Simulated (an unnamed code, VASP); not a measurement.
# SnO in VASP and in the unnamed code

Contents of INCAR:

```
PREC = Accurate
ENCUT = 600
EDIFF = 1E-6
ISMEAR = 0
SIGMA = 0.1
LREAL = False
LASPH = True
NELM = 100
ALGO = Fast
ISIF = 3
LWAVE = False
LCHARG = False
GGA = PE
IVDW = 12
IBRION = 2
NSW = 100
EDIFFG = -0.005
KPAR = 4
```

The input KPOINTS:

```
regular mesh
0
Gamma
  10 10 4
```

File POSCAR:

```
SnO
1.0
    2.7125927587     -2.7125925727      0.0000000000
    2.7125927587      2.7125925727      0.0000000000
    0.0000000000      0.0000000000      9.5224445896
Sn O
4 4
Direct
    0.7500039567      0.2499960433      0.8716273898
    0.2499960433      0.7500039567      0.1283726102
    0.7499960433      0.2500039567      0.3716273898
    0.2500039567      0.7499960433      0.6283726102
    0.2499948003      0.2500051997      0.2500000000
    0.7500051997      0.7499948003      0.7500000000
    0.2500051997      0.2499948003      0.7500000000
    0.7499948003      0.7500051997      0.2500000000
```

Input for the unnamed code:

```yaml
crystal:
  lattice:
    - [2.7125927568, -2.7125925706, 0.0]
    - [2.7125927568, 2.7125925706, 0.0]
    - [0.0, 0.0, 9.5224445514]
  atoms:
    - { symbol: Sn, position: [0.7500039566, 0.2499960434, 0.8716273909] }
    - { symbol: Sn, position: [0.2499960434, 0.7500039566, 0.1283726091] }
    - { symbol: Sn, position: [0.7499960434, 0.2500039566, 0.3716273909] }
    - { symbol: Sn, position: [0.2500039566, 0.7499960434, 0.6283726091] }
    - { symbol: O, position: [0.2499948005, 0.2500051995, 0.25] }
    - { symbol: O, position: [0.7500051995, 0.7499948005, 0.75] }
    - { symbol: O, position: [0.2500051995, 0.2499948005, 0.75] }
    - { symbol: O, position: [0.7499948005, 0.7500051995, 0.25] }
basis:
  ecutwfc: 420
kpoints:
  mp_grid: { grid: [10, 10, 4] }
hamiltonian:
  xc: pbe
  pseudopotentials: { kind: paw, paw: { folder: soft_1 } }
  dispersion: d3bj
scf:
  occupations: { method: gaussian, width: 0.1 }
output:
  forces: true
  stress: true
  eigenvalues: true
relax:
  adjacent_minimum: "off"
  f_tol: 0.005
  max_steps: 80
  cell: { stress_tol: 0.05 }
```

Alike in both runs: task relaxation of cell and atoms; functional PBE; dispersion D3(BJ); k mesh 10 × 10 × 4; occupations gaussian, width 0.1 eV; no spin polarisation.

|  | VASP | unnamed code |
| --- | --- | --- |
| version | VASP 6.6.1 | unnamed code |
| potentials or method | VASP PAW PBE potentials, release 64 (Sn_d, O) | scalar-relativistic, plane waves, PAW |
| plane-wave cutoff (eV) | 600 | 420 |
| valence electrons in the cell | 80 | 80 |

The unnamed code gave:

| Quantity | Value |
| --- | --- |
| gap on the k mesh at the Fermi level, each at its own relaxed structure (eV) | none |
| relaxed volume (Å³/atom) | 17.52 |
| relaxed length of the cell vector where the two differ most in proportion (Å) | 9.522 |

Q: Which values does VASP return?

A: gap on the k mesh at the Fermi level, each at its own relaxed structure (eV): none; relaxed volume (Å³/atom): 17.45; relaxed length of the cell vector where the two differ most in proportion (Å): 9.481.

A gap of «none» marks a metal or a gap that the smearing closes. The unnamed code's warnings: structure snapped to symmetry.

Run times:

|  | VASP | unnamed code |
| --- | --- | --- |
| wall time | not given | 84 s |
| run on | 4 cores (one MPI rank each) | 1 thread |
| processor | virtual AMD Turin | AMD EPYC 7R43 (Zen 3) |
| launch command | `mpirun -np 4 vasp_std > vasp.out` | `dft run input.yaml --threads 1 --pin off --max-ram 3072MiB --backend cpu --events-out ev --progress --plain --runs-dir out` |

Each run was timed once on a shared host, so it is rough. The unnamed code's time covers its whole relaxation, of 2 steps. The unnamed code was a development build. These times show the scale of the cost.
